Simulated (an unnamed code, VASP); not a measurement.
Two plane-wave programs on LiNbO3

```xyz
10
Lattice="2.5684 1.4828 4.6290 -2.5684 1.4828 4.6290 0.0000 -2.9657 4.6290" Properties=species:S:1:pos:R:3 pbc="T T T"
Li    0.0000    0.0000    4.1953
Li    0.0000    0.0000   11.1387
Nb    0.0000    0.0000    0.2789
Nb    0.0000    0.0000    7.2224
O    -0.6530   -1.4373    5.7816
O     1.5712    0.1531    5.7816
O    -0.9182    1.2842    5.7816
O    -1.6502   -0.1986    8.0961
O     0.6530    1.5284    8.0961
O     0.9971   -1.3298    8.0961
```

Alike in both runs: functional r2SCAN; k mesh 4 × 4 × 4; no spin polarisation.

The unnamed code relaxed the structure, and its values are those at the end. VASP's run is a single point on that final structure, the one shown.

|  | VASP | unnamed code |
| --- | --- | --- |
| version | VASP 6.6.1 | unnamed code |
| potentials or method | VASP PAW PBE potentials, release 64 (Li_sv, Nb_sv, O) | scalar-relativistic, plane waves, PAW |
| plane-wave cutoff (eV) | 520 | 500 |
| occupations | gaussian, width 0.01 eV | fixed |
| valence electrons in the cell | 68 | 68 |

|  | VASP | unnamed code | unnamed code less VASP |
| --- | --- | --- | --- |
| gap on the k mesh at the Fermi level (eV) | 4.03 | 4.05 | +0.016 |
| least direct gap on the mesh (eV) | 4.08 | 4.09 | +0.012 |
| rms of the force components (eV/Å) | 0.022 | 0.000 | -0.0222 |

VASP's potentials were made for PBE, not for r2SCAN.

Noted on VASP's run: the cutoff is under 1.25 times that of the potentials, so the pressure is a little rough.

How long it took:

- unnamed code: 12 s of wall time on 8 threads of an Intel Xeon 6975P-C (Granite Rapids), started by `dft run input.yaml --threads 8 --pin off --max-ram 16384MiB --backend cpu --events-out ev --progress --plain --runs-dir out`.

Each run was timed once on a host shared with other jobs, which can slow it. The unnamed code's time covers its whole relaxation, of 8 steps. The unnamed code was a development build. These times show the scale of the cost.
